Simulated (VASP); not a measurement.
# CdSe (P6_3mc) in VASP: single point with LDA

Aim: the single point of CdSe with LDA.

Everything below comes from runs of VASP 6.6.1. Logs are shortened: lines on timing, memory, paths and dates and some standing lists are left out, and cuts for length are marked.

### Step 1. The cell of the first run

It takes space group P6_3mc (No. 186, hexagonal). Conventional cell: a = 4.247 Å, b = 4.247 Å, c = 6.942 Å, α = 90.00°, β = 90.00°, γ = 120.00°. Within 3.4 Å of Cd (site symmetry 3m) lie 4 Se at 2.60 to 2.61 Å. Se (site symmetry 3m) has 4 Cd at 2.60 to 2.61 Å within 3.4 Å.

### Step 2. Single point, LDA

INCAR

```
SYSTEM = CdSe
PREC = Accurate
ENCUT = 500
EDIFF = 1E-6
ISMEAR = 0
SIGMA = 0.02
LREAL = .FALSE.
LASPH = .TRUE.
NELM = 120
ALGO = Normal
ISIF = 2
LWAVE = .FALSE.
LCHARG = .FALSE.
NBANDS = 26
GGA_COMPAT = .FALSE.
```

KPOINTS

```
Automatic mesh
0
G
  15 15 8
  0 0 0
```

POSCAR

```
CdSe
1.0
    4.2474739660      0.0000000000      0.0000000000
   -2.1237369830      3.6784203565      0.0000000000
    0.0000000000      0.0000000000      6.9418459685
Cd Se
2 2
Direct
    0.6666666667      0.3333333333      0.5002620848
    0.3333333333      0.6666666667      1.0002620848
    0.6666666667      0.3333333333      0.8755979152
    0.3333333333      0.6666666667      0.3755979152
```

Potentials or basis: VASP PAW LDA potentials, release 64 (Cd, Se).

On the command line:

```console
cat potpaw_LDA.64/Cd/POTCAR potpaw_LDA.64/Se/POTCAR > POTCAR
mpirun -np 1 vasp_std > vasp.out
```

OUTCAR:

```text
SYSTEM = CdSe
   PREC = Accurate
   ENCUT = 500
   EDIFF = 1E-6
   ISMEAR = 0
   LREAL = .FALSE.
   LASPH = .TRUE.
   NELM = 120
   ISIF = 2

 ion  position               nearest neighbor table
   1  0.667  0.333  0.500-   4 2.60   4 2.60   4 2.60   3 2.61
   2  0.333  0.667  0.000-   3 2.60   3 2.60   3 2.60   4 2.61
   3  0.667  0.333  0.876-   2 2.60   2 2.60   2 2.60   1 2.61
   4  0.333  0.667  0.376-   1 2.60   1 2.60   1 2.60   2 2.61

  LATTYP: Found a hexagonal cell.
 ALAT       =     4.2474739660
 C/A-ratio  =     1.6343469140

  Lattice vectors:

 A1 = (   4.2474739660,   0.0000000000,   0.0000000000)
 A2 = (  -2.1237369830,   3.6784203565,   0.0000000000)
 A3 = (   0.0000000000,   0.0000000000,   6.9418459685)

Analysis of symmetry for initial positions (statically):
=====================================================================
 Subroutine PRICEL returns:
 Original cell was already a primitive cell.

 Routine SETGRP: Setting up the symmetry group for a
 hexagonal supercell.

 Subroutine GETGRP returns: Found 12 space group operations
 (whereof  6 operations were pure point group operations)
 out of a pool of 24 trial point group operations.

The static configuration has the point symmetry C_3v.
 The point group associated with its full space group is C_6v.

Analysis of symmetry for dynamics (positions and initial velocities):
=====================================================================
 Subroutine PRICEL returns:
 Original cell was already a primitive cell.

 Routine SETGRP: Setting up the symmetry group for a
 hexagonal supercell.

 Subroutine GETGRP returns: Found 12 space group operations
 (whereof  6 operations were pure point group operations)
 out of a pool of 24 trial point group operations.

The dynamic configuration has the point symmetry C_3v.
 The point group associated with its full space group is C_6v.

 Subroutine INISYM returns: Found 12 space group operations
 (whereof  6 operations are pure point group operations),
 and found     1 'primitive' translations

----------------------------------------------------------------------------------------

                                     Primitive cell

  volume of cell :     108.4594

  direct lattice vectors                    reciprocal lattice vectors
     4.247473966  0.000000000  0.000000000     0.235434050  0.135927912  0.000000000
[... 84 lines left out ...]
   ISPIN  =      1    spin polarized calculation?
   LNONCOLLINEAR =      F non collinear calculations
   LSORBIT =      F    spin-orbit coupling
   LASPH  =      T    aspherical Exc in radial PAW
   ENCUT  =  500.0 eV  36.75 Ry    6.06 a.u.   7.74  7.74 12.66*2*pi/ulx,y,z
   NELM   =    120;   NELMIN=  2; NELMDL= -5     # of ELM steps
   EDIFF  = 0.1E-05   stopping-criterion for ELM
   LREAL  =      F    real-space projection
   EDIFFG = 0.1E-04   stopping-criterion for IOM
   NSW    =      0    number of steps for IOM
   IBRION =     -1    ionic relax: 0-MD 1-quasi-New 2-CG
   NFREE  =      0    steps in history (QN), initial steepest desc. (CG)
   ISIF   =      2    stress and relaxation
   ISYM   =      2    0-nonsym 1-usesym 2-fastsym
   POTIM  = 0.5000    time-step for ionic-motion
   TEBEG  =    0.0;   TEEND  =   0.0 temperature during run
   PSTRESS=    0.0 pullay stress
   NELECT =      36.0000    total number of electrons
   NUPDOWN=      -1.0000    fix difference up-down
   EMIN   =  10.00;   EMAX   =-10.00  energy-range for DOS
   EFERMI =   0.00;   METHOD = LEGACY
   ISMEAR =     0;   SIGMA  =   0.02  broadening in eV -4-tet -1-fermi 0-gaus
   EFERMI_NEDOS =   21; number of points for ismear=-14 and -15
   IALGO  =     38    algorithm
   IMIX   =      4    mixing-type and parameters
     AMIX     =   0.40;   BMIX     =  1.00
     AMIX_MAG =   1.60;   BMIX_MAG =  1.00
  volume/ion in A,a.u.               =      27.11       182.98
  Fermi-wavevector in a.u.,A,eV,Ry     =   1.133496  2.141997 17.480944  1.284813
  Thomas-Fermi vector in A             =   2.270199
   LORBIT       =      0    0 simple, 1 ext, 2 COOP (PROOUT), +10 PAW based schemes
   GGA     = CA    functional components
   LHFCALC =     F    Hartree Fock is set to
   AEXX    =    0.0000 exact exchange contribution
   IVDW    =     0    specifies the selected vdW correction
   LEPSILON=     F    determine dielectric tensor
   LRPA    =     F    only Hartree local field effects (RPA)
 non-spin polarized calculation
 Gauss-broadening in eV      SIGMA  =   0.02
  energy-cutoff  :      500.00
  volume of cell :      108.46
 maximum number of plane-waves:      2798
 NGX is ok and might be reduce to    32

 number of electron      35.9999999 magnetization

 Free energy of the ion-electron system (eV)
  ---------------------------------------------------
  ext. energy  EPLUGINS =         0.00000000
  ---------------------------------------------------
  free energy    TOTEN  =       -13.51919298 eV

  energy without entropy =      -13.51919298  energy(sigma->0) =      -13.51919298

 E-fermi :   1.2551     XC(G=0):  -9.4480

 val. band max:        1.1254451314   @ k =   0.0000   0.0000   0.0000
 cond. band min:       1.6209869752   @ k =   0.0000   0.0000   0.0000
 fundamental gap:      0.4955418438
 Fermi energy:         1.2551284259

 k-point     1 :       0.0000    0.0000    0.0000
  band No.  band energies     occupation
      1     -11.7454      2.00000
      2     -11.3272      2.00000
      3      -6.9587      2.00000
      4      -6.9493      2.00000
      5      -6.9493      2.00000
      6      -6.8738      2.00000
[... 685 lines left out ...]
     25       9.2811      0.00000
     26       9.8273      0.00000

 [... further k-points ...]
[... 5 lines left out ...]
  --------------------------------------------------------------------------------------
  -------------------------------------------------------------------------------------
  Total        0.3318410      0.3318410      0.3325577      0.0000000     -0.0000000      0.0000000
  in kB        4.9020032      4.9020032      4.9125906      0.0000000     -0.0000000      0.0000000
  external PRESSURE =       4.9055323 kB  Pullay stress =       0.0000000 kB

 VOLUME and BASIS-vectors are now :
 -----------------------------------------------------------------------------
  energy-cutoff  :      500.00
  volume of cell :      108.46
      direct lattice vectors                 reciprocal lattice vectors
     4.247473966  0.000000000  0.000000000     0.235434050  0.135927912  0.000000000
    -2.123736983  3.678420357  0.000000000     0.000000000  0.271855825  0.000000000
     0.000000000  0.000000000  6.941845969     0.000000000  0.000000000  0.144053902

 POSITION                                       TOTAL-FORCE (eV/Angst)
 -----------------------------------------------------------------------------------
      2.12374      1.22614      3.47274        -0.000000     -0.000000      0.002155
     -0.00000      2.45228      0.00182         0.000000      0.000000      0.002155
      2.12374      1.22614      6.07827        -0.000000     -0.000000     -0.002155
     -0.00000      2.45228      2.60734         0.000000     -0.000000     -0.002155
 -----------------------------------------------------------------------------------
    total drift:                               -0.000000      0.000000      0.000043

  FREE ENERGIE OF THE ION-ELECTRON SYSTEM (eV)
  ---------------------------------------------------
  free  energy   TOTEN  =       -13.5191929818 eV

  energy  without entropy=      -13.5191929818  energy(sigma->0) =      -13.51919298
```

stdout:

```text
POSCAR found type information on POSCAR CdSe
 POSCAR found :  2 types and       4 ions
 scaLAPACK will be used
 LDA part: xc-table for (Slater(with rela. corr.)+CA(PZ))
 , standard interpolation
 POSCAR, INCAR and KPOINTS ok, starting setup
 FFT: planning ... GRIDC
 FFT: planning ... GRID_SOFT
 FFT: planning ... GRID
 WAVECAR not read
 entering main loop
```

Run time: 7.1 min. Hardware: 1 thread of Oxide Virtual Turin-like, shared host; peak memory 0.38 GiB.

Results:

* Free energy: -13.5192 eV
* Pressure: 0.5 GPa
* Band gap on the k mesh: 0.50 eV

Forces in eV/Å, atoms in the order of the input:
```
Cd   0.000  0.000  0.002
Cd   0.000  0.000  0.002
Se   0.000  0.000 -0.002
Se   0.000  0.000 -0.002
```

Caveat: semilocal functionals underestimate gaps, and a narrow one can read as zero.
